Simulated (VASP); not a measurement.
# C in VASP: single point with PBEsol

Aim: the single point of C with PBEsol.

Program: VASP 6.6.1. These are calculated values, not measurements. Logs are shortened: lines on timing, memory, paths and dates and some standing lists are left out, and cuts for length are marked.

## (1) The cell of the first run

The cell holds a sheet with vacuum, 2 atoms: a = 2.459 Å, b = 2.459 Å, c = 23.800 Å, α = 90.00°, β = 90.00°, γ = 120.00°.

## (2) Single point, PBEsol

Contents of INCAR:

```
SYSTEM = C
ALGO = Normal ; DIPOL = 0.5 0.5 0.294
EDIFF = 1E-6 ; ENCUT = 520
GGA = PS ; GGA_COMPAT = .False.
IDIPOL = 3 ; ISIF = 2
ISMEAR = 0 ; LASPH = .True.
LCHARG = .True. ; LDIPOL = .True.
LELF = .True. ; LREAL = .False.
LVACPOTAV = .True. ; LVHAR = .True.
LWAVE = .False. ; NBANDS = 11
NELM = 120 ; NELMDL = -8
PREC = Accurate ; SIGMA = 0.03
```

Contents of KPOINTS:

```
k-points
0
Gamma
  18 18 1
  0 0 0
```

Contents of POSCAR:

```
C
1.0
    2.4588767938      0.0000000000      0.0000000000
   -1.2294383969      2.1294497682      0.0000000000
    0.0000000000      0.0000000000     23.8000000000
C
2
Direct
    0.3333333333      0.6666666667      0.2941176471
    0.6666666667      0.3333333333      0.2941176471
```

Potentials or basis: VASP PAW PBE potentials, release 64 (C).

Run with:

```bash
$ cat potpaw_PBE.64/C/POTCAR > POTCAR
$ mpirun -np 1 vasp_std > vasp.out
```

OUTCAR:

```text
SYSTEM = C
   EDIFF = 1E-6
   ENCUT = 520
   GGA = PS
   ISIF = 2
   ISMEAR = 0
   LASPH = .True.
   LREAL = .False.
   NELM = 120
   NELMDL = -8
   PREC = Accurate

 ion  position               nearest neighbor table
   1  0.333  0.667  0.294-   2 1.42   2 1.42   2 1.42
   2  0.667  0.333  0.294-   1 1.42   1 1.42   1 1.42

  LATTYP: Found a hexagonal cell.
 ALAT       =     2.4588767938
 C/A-ratio  =     9.6792161608

  Lattice vectors:

 A1 = (   2.4588767938,   0.0000000000,   0.0000000000)
 A2 = (  -1.2294383969,   2.1294497682,   0.0000000000)
 A3 = (   0.0000000000,   0.0000000000,  23.8000000000)

Analysis of symmetry for initial positions (statically):
=====================================================================
 Subroutine PRICEL returns:
 Original cell was already a primitive cell.

 Routine SETGRP: Setting up the symmetry group for a
 hexagonal supercell.

 Subroutine GETGRP returns: Found 24 space group operations
 (whereof 12 operations were pure point group operations)
 out of a pool of 24 trial point group operations.

The static configuration has the point symmetry C_6v.
 The point group associated with its full space group is D_6h.

Analysis of symmetry for dynamics (positions and initial velocities):
=====================================================================
 Subroutine PRICEL returns:
 Original cell was already a primitive cell.

 Routine SETGRP: Setting up the symmetry group for a
 hexagonal supercell.

 Subroutine GETGRP returns: Found 24 space group operations
 (whereof 12 operations were pure point group operations)
 out of a pool of 24 trial point group operations.

The dynamic configuration has the point symmetry C_6v.
 The point group associated with its full space group is D_6h.

 Subroutine INISYM returns: Found 24 space group operations
 (whereof 12 operations are pure point group operations),
 and found     1 'primitive' translations

----------------------------------------------------------------------------------------

                                     Primitive cell

  volume of cell :     124.6181

  direct lattice vectors                    reciprocal lattice vectors
     2.458876794  0.000000000  0.000000000     0.406689755  0.234802439  0.000000000
    -1.229438397  2.129449768  0.000000000     0.000000000  0.469604879  0.000000000
     0.000000000  0.000000000 23.800000000     0.000000000  0.000000000  0.042016807

  length of vectors
     2.458876794  2.458876794 23.800000000     0.469604879  0.469604879  0.042016807

  position of ions in fractional coordinates (direct lattice)
     0.333333333  0.666666667  0.294117647
     0.666666667  0.333333333  0.294117647

  ion indices of the primitive-cell ions
   primitive index   ion index
                 1           1
                 2           2

----------------------------------------------------------------------------------------

 KPOINTS: k-points

Automatic generation of k-mesh.
 Grid dimensions read from file:
 generate k-points for:   18   18    1

 Generating k-lattice:

  Cartesian coordinates                     Fractional coordinates (reciprocal lattice)
     0.022593875  0.013044580  0.000000000     0.055555556  0.000000000  0.000000000
     0.000000000  0.026089160  0.000000000     0.000000000  0.055555556  0.000000000
     0.000000000  0.000000000  0.042016807     0.000000000  0.000000000  1.000000000

  Length of vectors
     0.026089160  0.026089160  0.042016807

  Shift w.r.t. Gamma in fractional coordinates (k-lattice)
     0.000000000  0.000000000  0.000000000

 Subroutine IBZKPT returns following result:
 ===========================================

 Found     37 irreducible k-points:

 Following reciprocal coordinates:
            Coordinates               Weight
  0.000000  0.000000  0.000000      1.000000
  0.055556 -0.000000  0.000000      6.000000
  0.111111 -0.000000  0.000000      6.000000
  0.166667  0.000000  0.000000      6.000000
  0.222222  0.000000  0.000000      6.000000
  0.277778  0.000000  0.000000      6.000000
[... 16 lines left out ...]
  0.333333  0.111111  0.000000     12.000000
  0.388889  0.111111  0.000000     12.000000
 [... further k-points ...]
   k-points           NKPTS =     37   k-points in BZ     NKDIM =     37   number of bands    NBANDS=     11
   number of dos      NEDOS =    301   number of ions     NIONS =      2
   total plane-waves  NPLWV =  58320
   dimension x,y,z NGX =    18 NGY =   18 NGZ =  180
   dimension x,y,z NGXF=    36 NGYF=   36 NGZF=  360
   ions per type =               2
   NGX,Y,Z   is equivalent  to a cutoff of  12.17, 12.17, 12.57 a.u.
   NGXF,Y,Z  is equivalent  to a cutoff of  24.34, 24.34, 25.15 a.u.
 SYSTEM =  C
   PREC   = accura    normal or accurate (medium, high low for compatibility)
   ISTART =      0    job   : 0-new  1-cont  2-samecut
   ICHARG =      2    charge: 1-file 2-atom 10-const
   ISPIN  =      1    spin polarized calculation?
   LNONCOLLINEAR =      F non collinear calculations
   LSORBIT =      F    spin-orbit coupling
   LASPH  =      T    aspherical Exc in radial PAW
   ENCUT  =  520.0 eV  38.22 Ry    6.18 a.u.   4.57  4.57 44.25*2*pi/ulx,y,z
   NELM   =    120;   NELMIN=  2; NELMDL= -8     # of ELM steps
   EDIFF  = 0.1E-05   stopping-criterion for ELM
   LREAL  =      F    real-space projection
[... 7 lines left out ...]
   TEBEG  =    0.0;   TEEND  =   0.0 temperature during run
   PSTRESS=    0.0 pullay stress
   NELECT =       8.0000    total number of electrons
   NUPDOWN=      -1.0000    fix difference up-down
   EMIN   =  10.00;   EMAX   =-10.00  energy-range for DOS
   EFERMI =   0.00;   METHOD = LEGACY
   ISMEAR =     0;   SIGMA  =   0.03  broadening in eV -4-tet -1-fermi 0-gaus
   EFERMI_NEDOS =   21; number of points for ismear=-14 and -15
   IALGO  =     38    algorithm
   IMIX   =      4    mixing-type and parameters
     AMIX     =   0.40;   BMIX     =  1.00
     AMIX_MAG =   1.60;   BMIX_MAG =  1.00
  volume/ion in A,a.u.               =      62.31       420.48
  Fermi-wavevector in a.u.,A,eV,Ry     =   0.655508  1.238730  5.846292  0.429690
  Thomas-Fermi vector in A             =   1.726405
   LORBIT       =      0    0 simple, 1 ext, 2 COOP (PROOUT), +10 PAW based schemes
   GGA     = PS    functional components
   LHFCALC =     F    Hartree Fock is set to
   AEXX    =    0.0000 exact exchange contribution
   IVDW    =     0    specifies the selected vdW correction
   LEPSILON=     F    determine dielectric tensor
   LRPA    =     F    only Hartree local field effects (RPA)
 non-spin polarized calculation
 Gauss-broadening in eV      SIGMA  =   0.03
  energy-cutoff  :      520.00
  volume of cell :      124.62
 maximum number of plane-waves:      3410
   NGX =  9   NGY =  9   NGZ = 89

 dipolmoment           0.000000      0.000000     -0.000000 electrons x Angstroem

 number of electron       7.9999997 magnetization

 dipolmoment           0.000000      0.000000      0.000002 electrons x Angstroem

 Free energy of the ion-electron system (eV)
  ---------------------------------------------------
  ext. energy  EPLUGINS =         0.00000000
  ---------------------------------------------------
  free energy    TOTEN  =       -19.28211446 eV

  energy without entropy =      -19.28190550  energy(sigma->0) =      -19.28200998

 E-fermi :  -3.0352     XC(G=0):  -1.8289

 val. band max:       -3.0352256355   @ k =   0.3333   0.3333   0.0000
 cond. band min:      -3.0352256303   @ k =   0.3333   0.3333   0.0000
 fundamental gap:      0.0000000052
 Fermi energy:        -3.0352256328

 k-point     1 :       0.0000    0.0000    0.0000
  band No.  band energies     occupation
      1     -22.5890      2.00000
      2     -10.7425      2.00000
      3      -6.0382      2.00000
      4      -6.0382      2.00000
      5       0.3419      0.00000
      6       1.1170      0.00000
      7       1.3449      0.00000
      8       1.9496      0.00000
      9       2.2830      0.00000
     10       3.4046      0.00000
     11       3.8359      0.00000

 k-point     2 :       0.0556   -0.0000    0.0000
  band No.  band energies     occupation
      1     -22.5157      2.00000
      2     -10.6545      2.00000
      3      -6.3367      2.00000
      4      -6.1974      2.00000
      5       0.4412      0.00000
      6       1.2181      0.00000
      7       1.4471      0.00000
      8       2.0511      0.00000
      9       2.3844      0.00000
     10       3.5054      0.00000
     11       3.9360      0.00000

 k-point     3 :       0.1111   -0.0000    0.0000
  band No.  band energies     occupation
      1     -22.2959      2.00000
      2     -10.3915      2.00000
      3      -7.1571      2.00000
      4      -6.6198      2.00000
      5       0.7392      0.00000
      6       1.5212      0.00000
      7       1.7537      0.00000
      8       2.3556      0.00000
      9       2.6885      0.00000
     10       3.8078      0.00000
     11       4.2361      0.00000

 k-point     4 :       0.1667    0.0000    0.0000
  band No.  band energies     occupation
      1     -21.9308      2.00000
      2      -9.9566      2.00000
      3      -8.3362      2.00000
      4      -7.1872      2.00000
      5       1.2358      0.00000
      6       2.0255      0.00000
      7       2.2648      0.00000
      8       2.8625      0.00000
      9       3.1953      0.00000
     10       4.3104      0.00000
     11       4.7310      0.00000
[... 239 lines left out ...]
 k-point    22 :       0.2778    0.1111    0.0000
  band No.  band energies     occupation
      1     -19.7771      2.00000
      2     -12.5687      2.00000
      3      -9.6940      2.00000
      4      -7.4682      2.00000
      5       1.7231      0.00000
      6       4.2029      0.00000
      7       5.0371      0.00000
      8       5.3299      0.00000
      9       5.8958      0.00000
     10       5.9337      0.00000
     11       6.2589      0.00000

 k-point    23 :       0.3333    0.1111    0.0000
  band No.  band energies     occupation
      1     -18.8703      2.00000
      2     -13.9534      2.00000
      3     -10.0659      2.00000
      4      -6.5036      2.00000
      5       0.2999      0.00000
      6       5.4487      0.00000
      7       5.8187      0.00000
      8       6.3180      0.00000
      9       6.6604      0.00000
     10       7.1980      0.00000
     11       7.5595      0.00000

 k-point    24 :       0.3889    0.1111    0.0000
  band No.  band energies     occupation
      1     -17.8659      2.00000
      2     -15.2587      2.00000
      3     -10.2915      2.00000
      4      -5.5932      2.00000
      5      -0.9039      0.00000
      6       5.6671      0.00000
      7       6.9481      0.00000
      8       7.7512      0.00000
      9       8.1917      0.00000
     10       8.6756      0.00000
     11       9.0706      0.00000

 [... further k-points ...]

------------------------ aborting loop because EDIFF is reached ----------------------------------------

  FORCE on cell =-STRESS in cart. coord.  units (eV):
  Direction    XX          YY          ZZ          XY          YZ          ZX
  --------------------------------------------------------------------------------------
  -------------------------------------------------------------------------------------
  Total        0.1121208      0.1121208     -0.0104179      0.0000000      0.0000000      0.0000000
  in kB        1.4415034      1.4415034     -0.1339395      0.0000000      0.0000000      0.0000000
  external PRESSURE =       0.9163558 kB  Pullay stress =       0.0000000 kB

 VOLUME and BASIS-vectors are now :
 -----------------------------------------------------------------------------
  energy-cutoff  :      520.00
  volume of cell :      124.62
      direct lattice vectors                 reciprocal lattice vectors
     2.458876794  0.000000000  0.000000000     0.406689755  0.234802439  0.000000000
    -1.229438397  2.129449768  0.000000000     0.000000000  0.469604879  0.000000000
     0.000000000  0.000000000 23.800000000     0.000000000  0.000000000  0.042016807

 POSITION                                       TOTAL-FORCE (eV/Angst)
 -----------------------------------------------------------------------------------
     -0.00000      1.41963      7.00000        -0.000000      0.000000      0.000000
      1.22944      0.70982      7.00000         0.000000      0.000000     -0.000000
 -----------------------------------------------------------------------------------
    total drift:                                0.000000      0.000000      0.000019

  FREE ENERGIE OF THE ION-ELECTRON SYSTEM (eV)
  ---------------------------------------------------
  free  energy   TOTEN  =       -19.2821144556 eV

  energy  without entropy=      -19.2819054965  energy(sigma->0) =      -19.28200998

 vacuum level on the upper side and lower side of the slab         1.271         1.271
```

Wall time 84 s (1 thread of Intel Xeon 8481C, shared host); peak memory 0.23 GiB.

What came out:

```
Free energy            : -19.2821 eV
Band gap on the k mesh : zero (filled and empty bands touch)
```

Caveat: the PAW data sets were made with another functional, which shifts forces and pressure a little.
